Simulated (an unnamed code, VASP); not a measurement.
## TeP2 in VASP and in the unnamed code

```
Te P
1.0
     4.17285    0.00000    0.00000
    -2.08643    3.61380    0.00000
     0.00000    0.00000    5.24181
Te P
1 2
Direct
  0.00000 0.00000 0.00000
  0.66667 0.33333 0.69748
  0.66667 0.33333 0.30252
```

Alike in both runs: task relaxation of cell and atoms; functional PBE; k mesh 12 × 12 × 10; occupations gaussian, width 0.1 eV; no spin polarisation.

|  | VASP | unnamed code |
| --- | --- | --- |
| version | VASP 6.6.1 | unnamed code |
| potentials or method | VASP PAW PBE potentials, release 64 (Te, P) | scalar-relativistic, plane waves, PAW |
| plane-wave cutoff (eV) | 600 | 420 |
| valence electrons in the cell | 16 | 26 |

```csv
,VASP,unnamed code,unnamed code less VASP
"gap on the k mesh at the Fermi level, each at its own relaxed structure (eV)",none,none,-
relaxed volume (Å³/atom),26.33,26.37,+0.040
relaxed length of the cell vector where the two differ most in proportion (Å),5.240,5.251,+0.0112
```

A gap of «none» marks a metal or a gap that the smearing closes. VASP's potentials hold 16 valence electrons a cell and the unnamed code's 26, so a difference there can come from the potentials and not from the codes.

Neither program's run includes spin-orbit coupling.

Run times:

|  | VASP | unnamed code |
| --- | --- | --- |
| wall time | not given | 58 s |
| run on | 1 core | 1 thread |
| processor | AMD EPYC 7R13 (Zen 3) | Arm Neoverse V1 |
| launch command | `mpirun -np 1 vasp_std > vasp.out` | `dft run input.yaml --threads 1 --pin off --max-ram 2048MiB --backend cpu --events-out ev --progress --plain --runs-dir out` |

Each run was timed once on a shared host, so it is rough. The unnamed code's time covers its whole relaxation, of 3 steps. The unnamed code was a development build. These times show the scale of the cost.
